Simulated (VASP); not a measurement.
# CaF2 (Fm-3m) in VASP: phonons with r2SCAN

Aim: the phonons of CaF2 with r2SCAN.

Program: VASP 6.6.1. These are calculated values, not measurements. Logs are shortened: lines on timing, memory, paths and dates and some standing lists are left out, and cuts for length are marked.

**1. The cell of the first run**

The structure is cubic, space group Fm-3m (No. 225). Conventional cell: a = 5.463 Å, b = 5.463 Å, c = 5.463 Å, α = 90.00°, β = 90.00°, γ = 90.00°. Within 3.1 Å of Ca (site symmetry m-3m) lie 8 F at 2.37 Å. Within 3.1 Å of F (site symmetry -43m) lie 4 Ca at 2.37 Å and 6 F at 2.73 Å.

**2. Phonons, r2SCAN**

Contents of INCAR:

```
  PREC = Accurate
  ENCUT = 660
  EDIFF = 1E-8
  ISMEAR = 0
  SIGMA = 0.05
  LREAL = F
  LASPH = T
  NELM = 120
  ALGO = Normal
  ISIF = 2
  LWAVE = F
  LCHARG = F
  METAGGA = R2SCAN
  LMIXTAU = T
  IBRION = 6
  NFREE = 2
  POTIM = 0.015
  NSW = 1
  GGA_COMPAT = F
```

Contents of KPOINTS:

```
Automatic mesh
0
Gamma
  8 8 8
```

Contents of POSCAR:

```
CaF2
1.0
    0.0000000000      2.7312500000      2.7312500000
    2.7312500000      0.0000000000      2.7312500000
    2.7312500000      2.7312500000      0.0000000000
Ca F
1 2
Direct
    0.0000000000      0.0000000000      0.0000000000
    0.2500000000      0.2500000000      0.2500000000
    0.7500000000      0.7500000000      0.7500000000
```

Potentials or basis: VASP PAW PBE potentials, release 64 (Ca_sv, F).

Launch:

```console
> cat potpaw_PBE.64/Ca_sv/POTCAR potpaw_PBE.64/F/POTCAR > POTCAR
> mpirun -np 1 vasp_std > vasp.out
```

OUTCAR:

```text
PREC = Accurate
   ENCUT = 660
   EDIFF = 1E-8
   ISMEAR = 0
   LREAL = F
   LASPH = T
   NELM = 120
   ISIF = 2
   METAGGA = R2SCAN
   IBRION = 6
   NFREE = 2
   POTIM = 0.015
   NSW = 1

 ion  position               nearest neighbor table
   1  0.000  0.000  0.000-   2 2.37   3 2.37   3 2.37   3 2.37   3 2.37   2 2.37   2 2.37   2 2.37

   2  0.250  0.250  0.250-   1 2.37   1 2.37   1 2.37   1 2.37
   3  0.750  0.750  0.750-   1 2.37   1 2.37   1 2.37   1 2.37

  LATTYP: Found a face centered cubic cell.
 ALAT       =     5.4625000000

  Lattice vectors:

 A1 = (   0.0000000000,   2.7312500000,   2.7312500000)
 A2 = (   2.7312500000,   0.0000000000,   2.7312500000)
 A3 = (   2.7312500000,   2.7312500000,   0.0000000000)

Analysis of symmetry for initial positions (statically):
=====================================================================
 Subroutine PRICEL returns:
 Original cell was already a primitive cell.

 Routine SETGRP: Setting up the symmetry group for a
 face centered cubic supercell.

 Subroutine GETGRP returns: Found 48 space group operations
 (whereof 48 operations were pure point group operations)
 out of a pool of 48 trial point group operations.

The static configuration has the point symmetry O_h .

Analysis of symmetry for dynamics (positions and initial velocities):
=====================================================================
 Subroutine PRICEL returns:
 Original cell was already a primitive cell.

 Routine SETGRP: Setting up the symmetry group for a
 face centered cubic supercell.

 Subroutine GETGRP returns: Found 48 space group operations
 (whereof 48 operations were pure point group operations)
 out of a pool of 48 trial point group operations.

The dynamic configuration has the point symmetry O_h .

 Subroutine INISYM returns: Found 48 space group operations
 (whereof 48 operations are pure point group operations),
 and found     1 'primitive' translations

----------------------------------------------------------------------------------------

                                     Primitive cell

  volume of cell :      40.7488

  direct lattice vectors                    reciprocal lattice vectors
     0.000000000  2.731250000  2.731250000    -0.183066362  0.183066362  0.183066362
     2.731250000  0.000000000  2.731250000     0.183066362 -0.183066362  0.183066362
     2.731250000  2.731250000  0.000000000     0.183066362  0.183066362 -0.183066362

  length of vectors
     3.862570792  3.862570792  3.862570792     0.317080239  0.317080239  0.317080239

  position of ions in fractional coordinates (direct lattice)
     0.000000000  0.000000000  0.000000000
     0.250000000  0.250000000  0.250000000
     0.750000000  0.750000000  0.750000000

  ion indices of the primitive-cell ions
   primitive index   ion index
                 1           1
                 2           2
                 3           3

----------------------------------------------------------------------------------------

 KPOINTS: Automatic mesh

Automatic generation of k-mesh.
 Grid dimensions read from file:
 generate k-points for:    8    8    8

 Generating k-lattice:

  Cartesian coordinates                     Fractional coordinates (reciprocal lattice)
    -0.022883295  0.022883295  0.022883295     0.125000000  0.000000000  0.000000000
     0.022883295 -0.022883295  0.022883295     0.000000000  0.125000000  0.000000000
[... 58 lines left out ...]
   EDIFF  = 0.1E-07   stopping-criterion for ELM
   LREAL  =      F    real-space projection
   EDIFFG = 0.1E-06   stopping-criterion for IOM
   NSW    =     73    number of steps for IOM
   IBRION =      6    ionic relax: 0-MD 1-quasi-New 2-CG
   NFREE  =      2    steps in history (QN), initial steepest desc. (CG)
   ISIF   =      2    stress and relaxation
   ISYM   =      2    0-nonsym 1-usesym 2-fastsym
   POTIM  = 0.0150    time-step for ionic-motion
   TEBEG  =    0.0;   TEEND  =   0.0 temperature during run
   PSTRESS=    0.0 pullay stress
   NELECT =      24.0000    total number of electrons
   NUPDOWN=      -1.0000    fix difference up-down
   EMIN   =  10.00;   EMAX   =-10.00  energy-range for DOS
   EFERMI =   0.00;   METHOD = LEGACY
   ISMEAR =     0;   SIGMA  =   0.05  broadening in eV -4-tet -1-fermi 0-gaus
   EFERMI_NEDOS =   21; number of points for ismear=-14 and -15
   IALGO  =     38    algorithm
   IMIX   =      4    mixing-type and parameters
     AMIX     =   0.40;   BMIX     =  1.00
     AMIX_MAG =   1.60;   BMIX_MAG =  1.00
  volume/ion in A,a.u.               =      13.58        91.66
  Fermi-wavevector in a.u.,A,eV,Ry     =   1.372273  2.593220 25.621575  1.883133
  Thomas-Fermi vector in A             =   2.497895
   LORBIT       =      0    0 simple, 1 ext, 2 COOP (PROOUT), +10 PAW based schemes
   METAGGA = R2SCAN    functional components
   LHFCALC =     F    Hartree Fock is set to
   AEXX    =    0.0000 exact exchange contribution
   IVDW    =     0    specifies the selected vdW correction
   LEPSILON=     F    determine dielectric tensor
   LRPA    =     F    only Hartree local field effects (RPA)
 finite differences with symmetry
 non-spin polarized calculation
 Gauss-broadening in eV      SIGMA  =   0.05
  energy-cutoff  :      660.00
  volume of cell :       40.75
 maximum number of plane-waves:      1588
   NGX = 17   NGY = 17   NGZ = 17

--------------------------------------- Ionic step        1  -------------------------------------------

 number of electron      23.9999989 magnetization

 Free energy of the ion-electron system (eV)
  ---------------------------------------------------
  ext. energy  EPLUGINS =         0.00000000
  ---------------------------------------------------
  free energy    TOTEN  =       -25.95990600 eV

  energy without entropy =      -25.95990600  energy(sigma->0) =      -25.95990600

------------------------ aborting loop because EDIFF is reached ----------------------------------------

  FORCE on cell =-STRESS in cart. coord.  units (eV):
  Direction    XX          YY          ZZ          XY          YZ          ZX
  --------------------------------------------------------------------------------------
  -------------------------------------------------------------------------------------
  Total       -0.1890479     -0.1890479     -0.1890479     -0.0000000      0.0000000     -0.0000000
  in kB       -7.4330674     -7.4330674     -7.4330674     -0.0000000      0.0000000     -0.0000000
  external PRESSURE =      -7.4330674 kB  Pullay stress =       0.0000000 kB
[... 135 lines left out ...]
--------------------------------------- Ionic step        5  -------------------------------------------

 number of electron      23.9999992 magnetization

 Free energy of the ion-electron system (eV)
  ---------------------------------------------------
  ext. energy  EPLUGINS =         0.00000000
  ---------------------------------------------------
  free energy    TOTEN  =       -25.95935843 eV

  energy without entropy =      -25.95935843  energy(sigma->0) =      -25.95935843

 E-fermi :  -1.2080     XC(G=0): -10.2422

 val. band max:       -1.5476728294   @ k =   0.0000   0.5000   0.5000
 cond. band min:       6.4014769158   @ k =   0.0000   0.0000   0.0000
 fundamental gap:      7.9491497452
 Fermi energy:        -1.2080484744

 k-point     1 :       0.0000    0.0000    0.0000
  band No.  band energies     occupation
      1     -38.7947      2.00000
      2     -22.6104      2.00000
      3     -21.8614      2.00000
      4     -18.8587      2.00000
      5     -18.8575      2.00000
      6     -18.8567      2.00000
[... 433 lines left out ...]
      3     -22.4083      2.00000
      4     -18.9244      2.00000
      5     -18.7384      2.00000
      6     -18.5221      2.00000
[... 8 lines left out ...]
     15       9.2140      0.00000
     16       9.6491      0.00000

 [... further k-points ...]

------------------------ aborting loop because EDIFF is reached ----------------------------------------

  FORCE on cell =-STRESS in cart. coord.  units (eV):
  Direction    XX          YY          ZZ          XY          YZ          ZX
  --------------------------------------------------------------------------------------
  -------------------------------------------------------------------------------------
  Total       -0.1866004     -0.1878009     -0.1878009      0.0000000      0.0440607      0.0000000
  in kB       -7.3368341     -7.3840372     -7.3840372      0.0000000      1.7323969      0.0000000
  external PRESSURE =      -7.3683028 kB  Pullay stress =       0.0000000 kB
[... 18 lines left out ...]
  FREE ENERGIE OF THE ION-ELECTRON SYSTEM (eV)
  ---------------------------------------------------
  free  energy   TOTEN  =       -25.9593584341 eV

  energy  without entropy=      -25.9593584341  energy(sigma->0) =      -25.95935843

 INTERNAL STRAIN TENSORS FROM DISPLACED ATOMS
 ============================================

 INTERNAL STRAIN TENSOR FOR ION    1 for displacements in x,y,z  (eV/Angst):
          X           Y           Z          XY          YZ          ZX
  --------------------------------------------------------------------------------
  x     0.00000     0.00000     0.00000     0.00000     0.00000     0.00000
  y     0.00000     0.00000     0.00000     0.00000     0.00000     0.00000
  z     0.00000     0.00000     0.00000     0.00000     0.00000     0.00000

 INTERNAL STRAIN TENSOR FOR ION    3 for displacements in x,y,z  (eV/Angst):
          X           Y           Z          XY          YZ          ZX
  --------------------------------------------------------------------------------
  x    -0.00000     0.00000     0.00000     0.00000     2.93589     0.00000
  y     0.00000     0.00000     0.00000     0.00000     0.00000     2.93589
  z     0.00000     0.00000     0.00000     2.93589     0.00000     0.00000

 Eigenvectors and eigenvalues of the dynamical matrix
 ----------------------------------------------------

   1 f  =    9.742613 THz    61.214645 2PiTHz  324.978601 cm-1    40.292193 meV
             X         Y         Z           dx          dy          dz
      0.000000  0.000000  0.000000     0.000000   -0.000000   -0.000000
      1.365625  1.365625  1.365625     0.221888   -0.139437    0.656752
      4.096875  4.096875  4.096875    -0.221888    0.139437   -0.656752
[... 43 lines left out ...]
   9 f/i=    0.049917 THz     0.313639 2PiTHz    1.665060 cm-1     0.206441 meV
             X         Y         Z           dx          dy          dz
      0.000000  0.000000  0.000000    -0.404412    0.587451    0.104637
      1.365625  1.365625  1.365625    -0.274966    0.399417    0.071145
      4.096875  4.096875  4.096875    -0.274966    0.399417    0.071145

 ELASTIC MODULI CONTR FROM IONIC RELAXATION (kBar)
 Direction    XX          YY          ZZ          XY          YZ          ZX
 --------------------------------------------------------------------------------
 XX          -0.0000      0.0000      0.0000     -0.0000      0.0000     -0.0000
 YY           0.0000     -0.0000     -0.0000     -0.0000     -0.0000     -0.0000
 ZZ           0.0000     -0.0000     -0.0000     -0.0000     -0.0000     -0.0000
 XY          -0.0000     -0.0000     -0.0000    -91.8648      0.0000      0.0000
 YZ           0.0000     -0.0000     -0.0000     -0.0000    -91.8648     -0.0000
 ZX          -0.0000     -0.0000     -0.0000      0.0000     -0.0000    -91.8648
 --------------------------------------------------------------------------------
```

Run time: 16 min. Hardware: 1 thread of AMD EPYC 9755, shared host; peak memory 0.26 GiB.

Results:

```
Highest phonon frequency at Γ, LO-TO splitting left out : 325 cm⁻¹
```

Phonon frequencies in cm⁻¹ (negative: imaginary):
| q point | frequencies |
| --- | --- |
| (0.000, 0.000, 0.000) | -2 -2 -2 266 266 266 325 325 325 |

Caveat: the PAW data sets were made with another functional, which shifts forces and pressure a little.
